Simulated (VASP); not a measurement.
Set up this calculation in VASP 6.6.1, as the native input.

```yaml
Task: relaxation of cell and atoms
Functional: LDA
Potentials_or_basis: VASP PAW LDA potentials, release 64 (Zr_sv, Al, N)
Cutoff: 600 eV
k_mesh: 12 × 12 × 6
Occupations: gaussian, width 0.1 eV
Spin: no spin polarisation
Dipole_correction: no
Further_INCAR_settings: ALGO = Normal; EDIFF = 1e-07; IBRION = 2; EDIFFG = -0.01; NSW = 100; ISIF = 3
```

The structure of ZrAl3N4 lies in POSCAR:

```
ZrAl3N4
1.0
    3.0262623218      0.0000000000      0.0000000000
    0.0000000000      3.0262623218      0.0000000000
    0.0000000000      0.0000000000      8.5117240389
Zr Al N
1 3 4
Direct
    0.0000000000      0.0000000000      0.0000000000
    0.5000000000      0.5000000000      0.2674040258
    0.0000000000      0.0000000000      0.5000000000
    0.5000000000      0.5000000000      0.7325959742
    0.0000000000      0.0000000000      0.2700194871
    0.5000000000      0.5000000000      0.5000000000
    0.0000000000      0.0000000000      0.7299805129
    0.5000000000      0.5000000000      0.0000000000
```

One way to write it, as run:

INCAR

```
SYSTEM = ZrAl3N4
ALGO = Normal
EDIFF = 1E-7
EDIFFG = -0.01
ENCUT = 600
GGA_COMPAT = .False.
IBRION = 2
ISIF = 3
ISMEAR = 0
LASPH = .True.
LCHARG = .False.
LREAL = .False.
LWAVE = .False.
NELM = 120
NELMIN = 4
NSW = 100
PREC = Accurate
SIGMA = 0.1
```

KPOINTS

```
k-points
0
Gamma
  12 12 6
  0 0 0
```

Potentials or basis: VASP PAW LDA potentials, release 64 (Zr_sv, Al, N).

The run is started by

```bash
$ cat potpaw_LDA.64/Zr_sv/POTCAR potpaw_LDA.64/Al/POTCAR potpaw_LDA.64/N/POTCAR > POTCAR
$ mpirun -np 1 vasp_std > vasp.out
```

Results of the run:

```
Relaxed volume                        : 9.34 Å³/atom
Relaxed cell                          : a = 2.989 Å, b = 2.989 Å, c = 8.359 Å, α = 90.00°, β = 90.00°, γ = 90.00°
Space group after relaxing (to 0.1 Å) : P4/mmm (No. 123)
Energy gained by relaxing             : 13.3 meV/atom
Ionic steps                           : 8
Pressure after relaxing               : 0.0 GPa
Largest force after relaxing          : 0.003 eV/Å
Band gap on the k mesh                : zero (an odd number of electrons rules out a gap without spin polarisation)
```

Caveat: an odd number of electrons without spin polarisation forces a metal; a magnetic or distorted state may lie lower.

Wall time 26 min on 1 thread of Oxide Virtual Turin-like Processor, on a shared host, peak memory 0.33 GiB.
